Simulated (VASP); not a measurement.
An input for VASP 6.6.1 (MgB2):

INCAR

```
PREC = Accurate ; ENCUT = 600
EDIFF = 1E-6 ; ISMEAR = -4
SIGMA = 0.1 ; LREAL = False
LASPH = True ; NELM = 120
ALGO = Normal ; ISIF = 2
LWAVE = False ; LCHARG = True
GGA = PS ; LELF = True
LVHAR = True ; ISYM = 0
NBANDS = 11 ; GGA_COMPAT = False
```

The input KPOINTS:

```
Automatic mesh
0
Gamma
  15 15 12
  0.5 0.5 0.5
```

File POSCAR:

```
MgB2
1.0
    3.1055159602      0.0000000000      0.0000000000
   -1.5527579801      2.6894557134      0.0000000000
    0.0000000000      0.0000000000      3.6521179500
Mg B
1 2
Direct
    0.0000000000      0.0000000000      0.0000000000
    0.3333333333      0.6666666667      0.5000000000
    0.6666666667      0.3333333333      0.5000000000
```

Potentials or basis: VASP PAW PBE potentials, release 64 (Mg, B).

Command:

```console
$ cat potpaw_PBE.64/Mg/POTCAR potpaw_PBE.64/B/POTCAR > POTCAR
$ mpirun -np 1 vasp_std > vasp.out
```

Problem. What does the program do with it?

Solution. The run stopped without a result. It printed:

OUTCAR:

```text
PREC = Accurate
   ENCUT = 600
   EDIFF = 1E-6
   ISMEAR = -4
   LREAL = False
   LASPH = True
   NELM = 120
   ISIF = 2
   GGA = PS
   ISYM = 0
[... 65 lines left out ...]
|     E        R    R   R    R   O     O  R    R      ###     ###     ###     |
|     EEEEEEE  R     R  R     R  OOOOOOO  R     R     ###     ###     ###     |
|                                                                             |
|     IBZKPT: unable to construct a generating k-lattice suitable for use     |
|     with the tetrahedron method                                             |
|     ... use a different smearing method                                     |
|     ... and/or try setting KBLOWUP=.FALSE.                                  |
|     ... and/or try a Gamma-centered k-lattice                               |
|     ... and/or try a different shift                                        |
|                                                                             |
|       ---->  I REFUSE TO CONTINUE WITH THIS SICK JOB ... BYE!!! <----       |
|                                                                             |
 -----------------------------------------------------------------------------
```

On the terminal:

```text
POSCAR found type information on POSCAR MgB
 POSCAR found :  2 types and       3 ions
[... 27 lines left out ...]

1
```

Run time: the PBEsol single point behind this (3 atoms in its input) lasted 3.6 s of wall time on one MPI rank of virtual AMD Turin. The host was shared with other jobs, which can slow a run.
